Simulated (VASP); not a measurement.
Runs of VASP 6.6.1 on Ru. The structure is hexagonal, space group P6_3/mmc (No. 194). The conventional cell has a = 2.706 Å, b = 2.706 Å, c = 4.282 Å, α = 90.00°, β = 90.00°, γ = 120.00°. Within 3.5 Å of Ru (site symmetry -6m2) lie 12 Ru at 2.65 to 2.71 Å. 

| level | potentials or basis | gap on the mesh (eV) | pressure (GPa) |
| --- | --- | --- | --- |
| LDA | VASP PAW LDA potentials, release 64 (Ru_pv) | none | -11.4 |
| PBEsol | VASP PAW PBE potentials, release 64 (Ru_pv) | none | (a) |
| PBE | VASP PAW PBE potentials, release 64 (Ru_pv) | none | 4.4 |
| RPBE | VASP PAW PBE potentials, release 64 (Ru_pv) | none | 8.9 |

Alike in all rows: task single point; no spin polarisation; cell as given; k mesh 12 × 12 × 7, shifted; cutoff (eV) 520; smearing methfessel-paxton 0.05 eV.

**Question.** Fill in the values left out.

**Answer.** (a) -6.4.

Caveats: the cell stands under tension (at least some runs); the PAW data sets were made with another functional, which shifts forces and pressure a little (at least some runs); the cell stands under pressure (at least some runs).

A k mesh can miss the band edges, and the runs leave out spin-orbit coupling on Ru.

A gap of «none» marks levels without a gap at the run's occupations.

Wall-clock times with 2 atoms in the input: LDA single point, 3.6 min; PBEsol single point, 3.7 min; RPBE single point, 3.7 min; PBE single point, 3.9 min. They ran on one MPI rank of Intel Xeon 6975P-C (Granite Rapids). Launch command: `mpirun -np 1 vasp_std > vasp.out`. This isn't a like-for-like benchmark. The hosts were shared, so the times are rough.
